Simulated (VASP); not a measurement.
Set up this calculation in VASP 6.6.1, as the native input.

```
Task                   : electric field gradients
Functional             : PBE
Potentials or basis    : VASP PAW PBE potentials, release 64 (Te, Pb_d)
Cutoff                 : 520 eV
k mesh                 : 10 × 10 × 10
Occupations            : fermi-dirac, width 0.03 eV
Spin                   : no spin polarisation
Dipole correction      : no
Further INCAR settings : ALGO = Normal; EDIFF = 1e-08; NBANDS = 17
```

The structure of TePb lies in POSCAR:

```
TePb
1.0
    0.0000000000      3.2270000000      3.2270000000
    3.2270000000      0.0000000000      3.2270000000
    3.2270000000      3.2270000000      0.0000000000
Te Pb
1 1
Direct
    0.5000000000      0.5000000000      0.5000000000
    0.0309885342      0.0309885342     -0.0309885342
```

This cell differs from its parent crystal: atom 2 (Pb) moved by [0.0, 0.0, 0.2] A.

These files were run (other wordings do the same):

INCAR

```
SYSTEM = TePb
ALGO     = Normal         ! electronic algorithm
EDIFF    = 1E-8           ! SCF threshold, eV
ENCUT    = 520            ! plane-wave cutoff, eV
GGA      = PE             ! functional
ISIF     = 2              ! what is computed and relaxed
ISMEAR   = -1             ! smearing method
LASPH    = .True.         ! aspherical terms in the spheres
LCHARG   = .False.        ! write CHGCAR
LEFG     = .True.       
LREAL    = .False.        ! projectors in reciprocal space
LWAVE    = .False.        ! write WAVECAR
NBANDS   = 17             ! bands
NELM     = 80             ! most SCF steps
PREC     = Accurate       ! precision mode
SIGMA    = 0.03           ! smearing width, eV
```

KPOINTS

```
k-points
0
Gamma
  10 10 10
  0 0 0
```

Potentials or basis: VASP PAW PBE potentials, release 64 (Te, Pb_d).

Run with:

```bash
$ cat potpaw_PBE.64/Te/POTCAR potpaw_PBE.64/Pb_d/POTCAR > POTCAR
$ mpirun -np 1 vasp_std > vasp.out
```

It gave:

```
Pressure                                : 2.8 GPa
Largest force                           : 0.261 eV/Å
Band gap on the k mesh                  : 0.93 eV
Largest electric field gradient by atom : Te +8.0; Pb -78.4 V/Å²
```

Caveat: the cell differs from its parent crystal (atom 2 (Pb) moved by [0.0, 0.0, 0.2] A); without QUAD_EFG the Cq values of the log hold for a quadrupole moment of 1 mb, not for the nuclei; spin-orbit coupling is left out, which moves the levels of the heavy elements.

Wall time 87 s on 1 thread of Intel(R) Xeon(R) 6975P-C (Granite Rapids) (shared host), peak memory 0.28 GiB.
